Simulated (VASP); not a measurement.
# Si in VASP: single point with PBE

Aim: the single point of Si with PBE.

Program: VASP 6.6.1. These are calculated values, not measurements. Logs are shortened: lines on timing, memory, paths and dates and some standing lists are left out, and cuts for length are marked.

## 1. The cell of the first run

The cell holds a wire or tube with vacuum around it, 12 atoms: a = 18.700 Å, b = 9.800 Å, c = 6.722 Å, α = 90.00°, β = 90.00°, γ = 90.00°.

## 2. Single point, PBE

Contents of INCAR:

```
PREC     = Accurate       # precision mode
ENCUT    = 400            # plane-wave cutoff, eV
EDIFF    = 1E-6           # SCF threshold, eV
ISMEAR   = 0              # smearing method
SIGMA    = 0.05           # smearing width, eV
LREAL    = F              # projectors in reciprocal space
LASPH    = T              # aspherical terms in the spheres
NELM     = 120            # most SCF steps
ALGO     = Normal         # electronic algorithm
ISIF     = 2              # what is computed and relaxed
LWAVE    = F              # write WAVECAR
LCHARG   = T              # write CHGCAR
GGA      = PE             # functional
LELF     = T              # ELF
LVHAR    = T            
NBANDS   = 36             # bands
GGA_COMPAT= F
```

Contents of KPOINTS:

```
Automatic mesh
0
Gamma
  1 1 8
  0 0 0.5
```

Contents of POSCAR:

```
Si
1.0
   18.7000000000      0.0000000000      0.0000000000
    0.0000000000      9.8000000000      0.0000000000
    0.0000000000      0.0000000000      6.7218050500
Si
12
Direct
    0.6586973703      0.4666327240      0.3341665692
    0.7403163357      0.4287516395      0.8707730937
    0.4463943226      0.5008921964      0.3307105737
    0.5536056774      0.5008921964      0.8307105737
    0.2596836643      0.4287516395      0.3707730937
    0.3413026297      0.4666327240      0.8341665692
    0.7403163357      0.5712483605      0.1292269063
    0.5536056774      0.4991078036      0.1692894263
    0.6586973703      0.5333672760      0.6658334308
    0.3413026297      0.5333672760      0.1658334308
    0.4463943226      0.4991078036      0.6692894263
    0.2596836643      0.5712483605      0.6292269063
```

Potentials or basis: VASP PAW PBE potentials, release 64 (Si).

The run is started by

```
> cat potpaw_PBE.64/Si/POTCAR > POTCAR
> mpirun -np 1 vasp_std > vasp.out
```

OUTCAR:

```text
PREC = Accurate
   ENCUT = 400
   EDIFF = 1E-6
   ISMEAR = 0
   LREAL = F
   LASPH = T
   NELM = 120
   ISIF = 2
   GGA = PE

 ion  position               nearest neighbor table
   1  0.659  0.467  0.334-   8 2.28   7 2.30   9 2.32
   2  0.740  0.429  0.871-   7 2.23   9 2.30
   3  0.446  0.501  0.331-  11 2.28  10 2.28   8 2.28
   4  0.554  0.501  0.831-   8 2.28   9 2.28  11 2.28
   5  0.260  0.429  0.371-  12 2.23  10 2.30
   6  0.341  0.467  0.834-  11 2.28  12 2.30  10 2.32
   7  0.740  0.571  0.129-   2 2.23   1 2.30
   8  0.554  0.499  0.169-   4 2.28   1 2.28   3 2.28
   9  0.659  0.533  0.666-   4 2.28   2 2.30   1 2.32
  10  0.341  0.533  0.166-   3 2.28   5 2.30   6 2.32
  11  0.446  0.499  0.669-   3 2.28   6 2.28   4 2.28
  12  0.260  0.571  0.629-   5 2.23   6 2.30

  LATTYP: Found a simple orthorhombic cell.
 ALAT       =     6.7218050500
 B/A-ratio  =     1.4579417176
 C/A-ratio  =     2.7819908285

  Lattice vectors:

 A1 = (   0.0000000000,   0.0000000000,  -6.7218050500)
 A2 = (   0.0000000000,   9.8000000000,   0.0000000000)
 A3 = (  18.7000000000,   0.0000000000,   0.0000000000)

Analysis of symmetry for initial positions (statically):
=====================================================================
 Subroutine PRICEL returns:
 Original cell was already a primitive cell.

 Routine SETGRP: Setting up the symmetry group for a
 simple orthorhombic supercell.

 Subroutine GETGRP returns: Found  4 space group operations
 (whereof  2 operations were pure point group operations)
 out of a pool of  8 trial point group operations.

The static configuration has the point symmetry C_2 .
 The point group associated with its full space group is C_2h.

Analysis of symmetry for dynamics (positions and initial velocities):
=====================================================================
 Subroutine PRICEL returns:
 Original cell was already a primitive cell.

 Routine SETGRP: Setting up the symmetry group for a
 simple orthorhombic supercell.

 Subroutine GETGRP returns: Found  4 space group operations
 (whereof  2 operations were pure point group operations)
 out of a pool of  8 trial point group operations.

The dynamic configuration has the point symmetry C_2 .
 The point group associated with its full space group is C_2h.

 Subroutine INISYM returns: Found  4 space group operations
 (whereof  2 operations are pure point group operations),
 and found     1 'primitive' translations

----------------------------------------------------------------------------------------

                                     Primitive cell

  volume of cell :    1231.8380

  direct lattice vectors                    reciprocal lattice vectors
    18.700000000  0.000000000  0.000000000     0.053475936  0.000000000  0.000000000
     0.000000000  9.800000000  0.000000000     0.000000000  0.102040816  0.000000000
     0.000000000  0.000000000  6.721805050     0.000000000  0.000000000  0.148769563

  length of vectors
    18.700000000  9.800000000  6.721805050     0.053475936  0.102040816  0.148769563

  position of ions in fractional coordinates (direct lattice)
     0.658697370  0.466632724  0.334166569
     0.740316336  0.428751639  0.870773094
     0.446394323  0.500892196  0.330710574
     0.553605677  0.500892196  0.830710574
     0.259683664  0.428751639  0.370773094
     0.341302630  0.466632724  0.834166569
     0.740316336  0.571248361  0.129226906
     0.553605677  0.499107804  0.169289426
     0.658697370  0.533367276  0.665833431
     0.341302630  0.533367276  0.165833431
     0.446394323  0.499107804  0.669289426
     0.259683664  0.571248361  0.629226906

  ion indices of the primitive-cell ions
   primitive index   ion index
                 1           1
                 2           2
                 3           3
                 4           4
                 5           5
                 6           6
                 7           7
                 8           8
                 9           9
                10          10
                11          11
                12          12

----------------------------------------------------------------------------------------

 KPOINTS: Automatic mesh

Automatic generation of k-mesh.
 Grid dimensions read from file:
 generate k-points for:    1    1    8

 Generating k-lattice:

  Cartesian coordinates                     Fractional coordinates (reciprocal lattice)
     0.053475936  0.000000000  0.000000000     1.000000000  0.000000000  0.000000000
     0.000000000  0.102040816  0.000000000     0.000000000  1.000000000  0.000000000
     0.000000000  0.000000000  0.018596195     0.000000000  0.000000000  0.125000000

  Length of vectors
     0.053475936  0.102040816  0.018596195

  Shift w.r.t. Gamma in fractional coordinates (k-lattice)
     0.000000000  0.000000000  0.500000000

 Subroutine IBZKPT returns following result:
 ===========================================

 Found      4 irreducible k-points:

 Following reciprocal coordinates:
            Coordinates               Weight
  0.000000  0.000000  0.062500      2.000000
  0.000000  0.000000  0.187500      2.000000
  0.000000  0.000000  0.312500      2.000000
  0.000000  0.000000  0.437500      2.000000
   k-points           NKPTS =      4   k-points in BZ     NKDIM =      4   number of bands    NBANDS=     36
   number of dos      NEDOS =    301   number of ions     NIONS =     12
   total plane-waves  NPLWV = 387072
   dimension x,y,z NGX =   126 NGY =   64 NGZ =   48
   dimension x,y,z NGXF=   252 NGYF=  128 NGZF=   96
   ions per type =              12
   NGX,Y,Z   is equivalent  to a cutoff of  11.20, 10.86, 11.87 a.u.
   NGXF,Y,Z  is equivalent  to a cutoff of  22.40, 21.71, 23.74 a.u.
 SYSTEM =  unknown system
   PREC   = accura    normal or accurate (medium, high low for compatibility)
   ISTART =      0    job   : 0-new  1-cont  2-samecut
   ICHARG =      2    charge: 1-file 2-atom 10-const
   ISPIN  =      1    spin polarized calculation?
   LNONCOLLINEAR =      F non collinear calculations
   LSORBIT =      F    spin-orbit coupling
   LASPH  =      T    aspherical Exc in radial PAW
   ENCUT  =  400.0 eV  29.40 Ry    5.42 a.u.  30.49 15.98 10.96*2*pi/ulx,y,z
   NELM   =    120;   NELMIN=  2; NELMDL= -5     # of ELM steps
   EDIFF  = 0.1E-05   stopping-criterion for ELM
   LREAL  =      F    real-space projection
[... 7 lines left out ...]
   TEBEG  =    0.0;   TEEND  =   0.0 temperature during run
   PSTRESS=    0.0 pullay stress
   NELECT =      48.0000    total number of electrons
   NUPDOWN=      -1.0000    fix difference up-down
   EMIN   =  10.00;   EMAX   =-10.00  energy-range for DOS
   EFERMI =   0.00;   METHOD = LEGACY
   ISMEAR =     0;   SIGMA  =   0.05  broadening in eV -4-tet -1-fermi 0-gaus
   EFERMI_NEDOS =   21; number of points for ismear=-14 and -15
   IALGO  =     38    algorithm
   IMIX   =      4    mixing-type and parameters
     AMIX     =   0.40;   BMIX     =  1.00
     AMIX_MAG =   1.60;   BMIX_MAG =  1.00
  volume/ion in A,a.u.               =     102.65       692.74
  Fermi-wavevector in a.u.,A,eV,Ry     =   0.555014  1.048825  4.191148  0.308041
  Thomas-Fermi vector in A             =   1.588568
   LORBIT       =      0    0 simple, 1 ext, 2 COOP (PROOUT), +10 PAW based schemes
   GGA     = PE    functional components
   LHFCALC =     F    Hartree Fock is set to
   AEXX    =    0.0000 exact exchange contribution
   IVDW    =     0    specifies the selected vdW correction
   LEPSILON=     F    determine dielectric tensor
   LRPA    =     F    only Hartree local field effects (RPA)
 non-spin polarized calculation
 Gauss-broadening in eV      SIGMA  =   0.05
  energy-cutoff  :      400.00
  volume of cell :     1231.84
 maximum number of plane-waves:     22384
 NGX is ok and might be reduce to   126

 number of electron      48.0000001 magnetization

 Free energy of the ion-electron system (eV)
  ---------------------------------------------------
  ext. energy  EPLUGINS =         0.00000000
  ---------------------------------------------------
  free energy    TOTEN  =       -52.88631277 eV

  energy without entropy =      -52.88631136  energy(sigma->0) =      -52.88631206

 E-fermi :  -2.6214     XC(G=0):  -3.1031

 val. band max:       -2.7730795853   @ k =   0.0000   0.0000   0.0625
 cond. band min:      -2.4696552277   @ k =   0.0000   0.0000   0.0625
 fundamental gap:      0.3034243576
 Fermi energy:        -2.6213674049

 k-point     1 :       0.0000    0.0000    0.0625
  band No.  band energies     occupation
      1     -13.3334      2.00000
      2     -12.7793      2.00000
      3     -11.7491      2.00000
      4     -11.1717      2.00000
      5     -10.5768      2.00000
      6     -10.5210      2.00000
[... 28 lines left out ...]
     35       0.6017      0.00000
     36       1.0679      0.00000

 k-point     2 :       0.0000    0.0000    0.1875
  band No.  band energies     occupation
      1     -13.2444      2.00000
      2     -12.6946      2.00000
      3     -11.6801      2.00000
      4     -11.5542      2.00000
      5     -10.9907      2.00000
      6     -10.6867      2.00000
[... 28 lines left out ...]
     35       0.6883      0.00000
     36       0.9451      0.00000

 k-point     3 :       0.0000    0.0000    0.3125
  band No.  band energies     occupation
      1     -13.0680      2.00000
      2     -12.5363      2.00000
      3     -11.9928      2.00000
      4     -11.5561      2.00000
      5     -11.4532      2.00000
      6     -10.8851      2.00000
[... 28 lines left out ...]
     35       0.7088      0.00000
     36       1.0114      0.00000

 k-point     4 :       0.0000    0.0000    0.4375
  band No.  band energies     occupation
      1     -12.8102      2.00000
      2     -12.5086      2.00000
      3     -12.1758      2.00000
      4     -11.8786      2.00000
      5     -11.3497      2.00000
      6     -11.1216      2.00000
[... 28 lines left out ...]
     35       0.7057      0.00000
     36       1.0588      0.00000

------------------------ aborting loop because EDIFF is reached ----------------------------------------

  FORCE on cell =-STRESS in cart. coord.  units (eV):
  Direction    XX          YY          ZZ          XY          YZ          ZX
  --------------------------------------------------------------------------------------
  -------------------------------------------------------------------------------------
  Total       -0.0818331      0.0728039     -0.0931146      0.0000000      0.0029816      0.0000000
  in kB       -0.1064354      0.0946917     -0.1211086      0.0000000      0.0038780      0.0000000
  external PRESSURE =      -0.0442841 kB  Pullay stress =       0.0000000 kB

 VOLUME and BASIS-vectors are now :
 -----------------------------------------------------------------------------
  energy-cutoff  :      400.00
  volume of cell :     1231.84
      direct lattice vectors                 reciprocal lattice vectors
    18.700000000  0.000000000  0.000000000     0.053475936  0.000000000  0.000000000
     0.000000000  9.800000000  0.000000000     0.000000000  0.102040816  0.000000000
     0.000000000  0.000000000  6.721805050     0.000000000  0.000000000  0.148769563

 POSITION                                       TOTAL-FORCE (eV/Angst)
 -----------------------------------------------------------------------------------
     12.31764      4.57300      2.24620        -0.000642      0.004959      0.004561
     13.84392      4.20177      5.85317        -0.001871     -0.004227     -0.001539
      8.34757      4.90874      2.22297         0.002827      0.000202      0.008038
     10.35243      4.90874      5.58387        -0.002827      0.000202      0.008038
      4.85608      4.20177      2.49226         0.001871     -0.004227     -0.001539
      6.38236      4.57300      5.60711         0.000642      0.004959      0.004561
     13.84392      5.59823      0.86864        -0.001871      0.004227      0.001539
     10.35243      4.89126      1.13793        -0.002827     -0.000202     -0.008038
     12.31764      5.22700      4.47560        -0.000642     -0.004959     -0.004561
      6.38236      5.22700      1.11470         0.000642     -0.004959     -0.004561
      8.34757      4.89126      4.49883         0.002827     -0.000202     -0.008038
      4.85608      5.59823      4.22954         0.001871      0.004227      0.001539
 -----------------------------------------------------------------------------------
    total drift:                                0.000000      0.000000      0.000000

  FREE ENERGIE OF THE ION-ELECTRON SYSTEM (eV)
  ---------------------------------------------------
  free  energy   TOTEN  =       -52.8863127712 eV

  energy  without entropy=      -52.8863113555  energy(sigma->0) =      -52.88631206
```

It took 4.2 min on 1 thread of Intel Xeon (Emerald Rapids), shared host; peak memory 0.74 GiB.

What came out:

```yaml
Free_energy: -52.8863 eV
Largest_force: 0.009 eV/Å
Band_gap_on_the_k_mesh: 0.30 eV
```

Forces on the atoms (eV/Å):
```
Si  -0.001  0.005  0.005
Si  -0.002 -0.004 -0.002
Si   0.003  0.000  0.008
Si  -0.003  0.000  0.008
Si   0.002 -0.004 -0.002
Si   0.001  0.005  0.005
Si  -0.002  0.004  0.002
Si  -0.003  0.000 -0.008
Si  -0.001 -0.005 -0.005
Si   0.001 -0.005 -0.005
Si   0.003  0.000 -0.008
Si   0.002  0.004  0.002
```
